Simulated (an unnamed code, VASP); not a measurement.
# One calculation of Sn2Ge3, two programs

File INCAR:

```
SYSTEM = Sn2Ge3
  ALGO = Normal
  EDIFF = 1E-6
  EDIFFG = -0.04
  ENCUT = 600
  GGA = PE
  IBRION = 2
  ISIF = 3
  ISMEAR = 0
  LASPH = .TRUE.
  LCHARG = .FALSE.
  LREAL = .FALSE.
  LWAVE = .FALSE.
  NELM = 100
  NSW = 90
  PREC = Accurate
  SIGMA = 0.1
```

Contents of KPOINTS:

```
k-points
0
G
  3 3 4
  0 0 0
```

POSCAR

```
Sn2Ge3
1.0
    7.3052877100      0.0000000000      0.0000000000
   -3.6526438500      6.3265647400      0.0000000000
    0.0000000000      0.0000000000      5.9085683000
Sn Ge
4 6
Direct
    0.3333333300      0.6666666700      0.2343512900
    0.6666666700      0.3333333300      0.2343512900
    0.6666666700      0.3333333300      0.7656487100
    0.3333333300      0.6666666700      0.7656487100
    0.3822110000      0.0000000000      0.5000000000
    0.0000000000      0.3822110000      0.5000000000
    0.6177890000      0.6177890000      0.5000000000
    0.6177890000      0.0000000000      0.5000000000
    0.0000000000      0.6177890000      0.5000000000
    0.3822110000      0.3822110000      0.5000000000
```

Input for the unnamed code:

```yaml
crystal:
  lattice:
    - [7.30528771, 0.0, 0.0]
    - [-3.65264385, 6.32656474, 0.0]
    - [0.0, 0.0, 5.9085683]
  atoms:
    - { symbol: Sn, position: [0.33333333, 0.66666667, 0.23435129] }
    - { symbol: Sn, position: [0.66666667, 0.33333333, 0.23435129] }
    - { symbol: Sn, position: [0.66666667, 0.33333333, 0.76564871] }
    - { symbol: Sn, position: [0.33333333, 0.66666667, 0.76564871] }
    - { symbol: Ge, position: [0.382211, 0.0, 0.5] }
    - { symbol: Ge, position: [0.0, 0.382211, 0.5] }
    - { symbol: Ge, position: [0.617789, 0.617789, 0.5] }
    - { symbol: Ge, position: [0.617789, 0.0, 0.5] }
    - { symbol: Ge, position: [0.0, 0.617789, 0.5] }
    - { symbol: Ge, position: [0.382211, 0.382211, 0.5] }
basis:
  ecutwfc: 420
kpoints:
  mp_grid: { grid: [3, 3, 4] }
hamiltonian:
  xc: pbe
scf:
  occupations: { method: gaussian, width: 0.1 }
  lower_state_search: "off"
output:
  forces: true
  stress: true
  eigenvalues: true
relax:
  adjacent_minimum: "off"
  f_tol: 0.04
  max_steps: 70
  cell: { stress_tol: 0.4 }
```

Alike in both runs: task relaxation of cell and atoms; functional PBE; k mesh 3 × 3 × 4; occupations gaussian, width 0.1 eV; no spin polarisation.

|  | VASP | unnamed code |
| --- | --- | --- |
| version | VASP 6.6.1 | unnamed code |
| potentials or method | VASP PAW PBE potentials, release 64 (Sn_d, Ge_d), cutoff 600 eV | scalar-relativistic, plane waves, PAW |
| valence electrons in the cell | 140 | 140 |

|  | VASP | unnamed code | unnamed code less VASP |
| --- | --- | --- | --- |
| gap on the k mesh at the Fermi level, each at its own relaxed structure (eV) | none | none | - |
| relaxed volume (Å³/atom) | 34.50 | 34.35 | -0.158 |
| relaxed cell length with the largest relative difference (Å) | 6.132 | 6.112 | -0.0199 |

A gap of «none» marks a metal or a gap that the smearing closes.

Noted on VASP's run: the volume moved by over 15 %.

How long it took:

- unnamed code: 129 s of wall time on 1 thread of an Arm Neoverse V1, started by `dft run input.yaml --threads 1 --pin off --max-ram 2560MiB --backend cpu --events-out ev --progress --plain --runs-dir out`.

Each time is that of a single run on a shared host, so it is rough. The unnamed code's time covers its whole relaxation, of 8 steps. The unnamed code was a development build. These times show the scale of the cost.
